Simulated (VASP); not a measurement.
Input of a VASP 6.6.1 run:

POSCAR

```
CdF2
1.0
    0.0000000000      2.7477183600      2.7477183600
    2.7477183600      0.0000000000      2.7477183600
    2.7477183600      2.7477183600      0.0000000000
Cd F
1 2
Direct
    0.0000000000      0.0000000000      0.0000000000
    0.2500000000      0.2500000000      0.2500000000
    0.7500000000      0.7500000000      0.7500000000
```

The input INCAR.step1:

```
SYSTEM = CdF2
ALGO = Normal
EDIFF = 1E-5
ENCUT = 660
GGA = PE
GGA_COMPAT = .FALSE.
ISMEAR = 0
LASPH = .TRUE.
LCHARG = .FALSE.
LREAL = .FALSE.
LWAVE = .TRUE.
NBANDS = 20
NELM = 120
PREC = Accurate
SIGMA = 0.02
```

File INCAR.step2:

```
SYSTEM = CdF2
ALGO = Normal
EDIFF = 1E-6
ENCUT = 660
GGA_COMPAT = .FALSE.
ISIF = 2
ISMEAR = 0
ISTART = 1
LASPH = .TRUE.
LCHARG = .FALSE.
LMIXTAU = .TRUE.
LREAL = .FALSE.
LWAVE = .FALSE.
METAGGA = R2SCAN
NBANDS = 20
NELM = 120
PREC = Accurate
SIGMA = 0.02
```

Contents of KPOINTS:

```
k-points
0
G
  8 8 8
  0 0 0
```

Potentials or basis: VASP PAW PBE potentials, release 64 (Cd, F).

Launch:

```bash
$ cat potpaw_PBE.64/Cd/POTCAR potpaw_PBE.64/F/POTCAR > POTCAR
$ cp INCAR.step1 INCAR
$ mpirun -np 1 vasp_std > vasp.out
$ cp INCAR.step2 INCAR
$ mpirun -np 1 vasp_std > vasp.out
```

Predict the band gap on the k mesh.

3.54 eV (least direct gap 4.12 eV).

What does it give for the pressure?

-5.3 GPa.

Caveat: the cell differs from its parent crystal (strained); the cell stands under tension; the PAW data sets were made with another functional, which shifts forces and pressure a little. A k mesh can miss the band edges.

Timing: the r2SCAN single point behind this (3 atoms in its input) took 86 s on one MPI rank of Intel Xeon Platinum 8488C (Sapphire Rapids). The host was shared with other jobs, which can slow a run.
